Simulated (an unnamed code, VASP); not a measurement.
# InP in VASP and in the unnamed code

The input INCAR:

```
SYSTEM = InP
ALGO = Normal
EDIFF = 1E-6
ENCUT = 500
GGA = CA
GGA_COMPAT = .FALSE.
ISIF = 2
ISMEAR = 0
LASPH = .TRUE.
LCHARG = .FALSE.
LREAL = .FALSE.
LWAVE = .FALSE.
NBANDS = 16
NELM = 120
PREC = Accurate
SIGMA = 0.02
```

Contents of KPOINTS:

```
k-points
0
G
  10 10 10
  0 0 0
```

The input POSCAR:

```
InP
1.0
    0.0000000000      2.9134252807      2.9134252807
    2.9134252807      0.0000000000      2.9134252807
    2.9134252807      2.9134252807      0.0000000000
In P
1 1
Direct
    0.0000000000      0.0000000000      0.0000000000
    0.2500000000      0.2500000000      0.2500000000
```

Input for the unnamed code:

```yaml
crystal:
  lattice:
    - [0.0, 2.9134252807, 2.9134252807]
    - [2.9134252807, 0.0, 2.9134252807]
    - [2.9134252807, 2.9134252807, 0.0]
  atoms:
    - { symbol: In, position: [0.0, 0.0, 0.0] }
    - { symbol: P, position: [0.25, 0.25, 0.25] }
basis:
  ecutwfc: 420
kpoints:
  mp_grid: { grid: [10, 10, 10] }
  band_path:
    path:
      - [[0.0, 0.0, 0.0], [-0.5, -0.5, 0.0], [-0.375, -0.375, 0.25]]
      - [[-0.375, 0.0, 0.375], [0.0, 0.0, 0.0], [0.0, 0.0, 0.5], [-0.5, -0.25, 0.25], [-0.5, -0.5, 0.0]]
    npoints: 10
hamiltonian:
  xc: lda
  pseudopotentials: { kind: paw, paw: { folder: soft_1 } }
scf:
  occupations: { method: gaussian, width: 0.02 }
  n_extra_bands: 7
output:
  forces: true
  stress: true
  eigenvalues: true
```

Alike in both runs: task single point; functional LDA; k mesh 10 × 10 × 10; occupations gaussian, width 0.02 eV; no spin polarisation.

```csv
,VASP,unnamed code
version,VASP 6.6.1,unnamed code
potentials or method,"VASP PAW LDA potentials, release 64 (In_d, P), cutoff 500 eV","scalar-relativistic, plane waves, PAW"
valence electrons in the cell,18,18
```

|  | VASP | unnamed code | unnamed code less VASP |
| --- | --- | --- | --- |
| gap on the k mesh at the Fermi level (eV) | 0.61 | 0.58 | -0.031 |
| least direct gap on the mesh (eV) | 0.61 | 0.58 | -0.031 |
| pressure (GPa) | 0.0 | 0.0 | -0.02 |

LDA's correlation is that of Perdew and Zunger in VASP and of Perdew and Wang (1992) in the unnamed code.

Run times:

|  | VASP | unnamed code |
| --- | --- | --- |
| wall time | not given | 2 s |
| run on | 1 core | 4 threads |
| processor | Intel Xeon Platinum 8559C (Emerald Rapids) | AMD EPYC 7R43 (Zen 3) |
| launch command | `mpirun -np 1 vasp_std > vasp.out` | `dft run input.yaml --threads 4 --pin off --max-ram 10240MiB --backend cpu --events-out ev --progress --plain --runs-dir out` |

Each run was timed once on a host shared with other jobs, which can slow it. A run may also have computed things that aren't shown. The unnamed code was a development build.
